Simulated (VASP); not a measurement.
Set up this calculation in VASP 6.6.1, as the native input.

```
Task                   : single point
Functional             : PBE
Potentials or basis    : VASP PAW PBE potentials, release 64 (Ta_pv, N)
Cutoff                 : 520 eV
k mesh                 : 18 × 18 × 14
Occupations            : fermi-dirac, width 0.15 eV
Spin                   : no spin polarisation
Dipole correction      : no
Further INCAR settings : ALGO = Normal; EDIFF = 1e-07; NBANDS = 15
```

The structure of TaN lies in POSCAR:

```
TaN
1.0
    2.9294843486      0.0000000000      0.0000000000
   -1.4647421743      2.5370078658      0.0000000000
    0.0000000000      0.0000000000      2.8802346043
Ta N
1 1
Direct
    0.3333333333      0.6666666667      0.5000000000
    0.0000000000      0.0000000000      0.0000000000
```

One way to write it, as run:

INCAR

```
  ALGO = Normal
  EDIFF = 1E-7
  ENCUT = 520
  GGA = PE
  ISIF = 2
  ISMEAR = -1
  LASPH = T
  LCHARG = T
  LELF = T
  LREAL = F
  LVHAR = T
  LWAVE = F
  NBANDS = 15
  NELM = 80
  PREC = Accurate
  SIGMA = 0.15
```

KPOINTS

```
k-points
0
Gamma
  18 18 14
```

Potentials or basis: VASP PAW PBE potentials, release 64 (Ta_pv, N).

Launch:

```bash
$ cat potpaw_PBE.64/Ta_pv/POTCAR potpaw_PBE.64/N/POTCAR > POTCAR
$ mpirun -np 1 vasp_std > vasp.out
```

Results of the run:

```yaml
Pressure: 7.8 GPa
Band_gap_on_the_k_mesh: zero (bands 8 and 9 overlap by 0.30 eV)
```

Caveat: the cell stands under pressure; spin-orbit coupling is left out, which moves the levels of the heavy elements.

Run time: 3.2 min on 1 thread of AMD EPYC 7R43 64-Core Processor (Zen 3) (shared host), peak memory 0.18 GiB.
